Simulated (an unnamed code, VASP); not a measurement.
**Two plane-wave programs on YbBiSb2O4**

```
Bi Yb Sb O
1.0
     3.70423    0.00000    0.00000
     0.00000    3.70423    0.00000
     0.00000    0.00000   10.72053
Bi Yb Sb O
1 1 2 4
Direct
  0.00000 0.00000 0.50000
  0.00000 0.00000 0.00000
  0.50000 0.50000 0.77075
  0.50000 0.50000 0.22925
  0.50000 0.00000 0.86574
  0.00000 0.50000 0.86574
  0.50000 0.00000 0.13426
  0.00000 0.50000 0.13426
```

Alike in both runs: functional r2SCAN; k mesh 5 × 5 × 2; no spin polarisation.

The unnamed code relaxed the structure, and its values are those at the end. VASP's run is a single point on that final structure, the one shown.

|  | VASP | unnamed code |
| --- | --- | --- |
| version | VASP 6.6.1 | unnamed code |
| potentials or method | VASP PAW PBE potentials, release 64 (Bi_d, Yb, Sb, O) | PAW plane waves |
| plane-wave cutoff (eV) | 880 | 500 |
| occupations | fermi-dirac, width 0.1 eV | fermi-dirac |
| valence electrons in the cell | 73 | 93 |

|  | VASP | unnamed code | unnamed code less VASP |
| --- | --- | --- | --- |
| gap on the k mesh at the Fermi level (eV) | none | none | - |
| pressure (GPa) | 0.0 | 0.0 | 0.00 |
| rms of the force components (eV/Å) | 0.009 | 0.001 | -0.0077 |

VASP's potentials were made for PBE, not for r2SCAN. A gap of «none» marks a metal or a gap that the smearing closes. VASP's potentials hold 73 valence electrons a cell and the unnamed code's 93, so a difference there can come from the potentials and not from the codes. The unnamed code's warnings: force scf threshold loose, stress scf threshold loose.

Neither program's run includes spin-orbit coupling.

Cost of the runs:

- unnamed code: 119 s of wall time on 1 thread of an Intel Xeon 6975P-C (Granite Rapids), started by `dft run input.yaml --threads 1 --pin off --max-ram 2560MiB --backend cpu --events-out ev --progress --plain --runs-dir out`.

Each run was timed once on a host shared with other jobs, which can slow it. The unnamed code's time covers its whole relaxation, of 11 steps. The unnamed code was a development build.
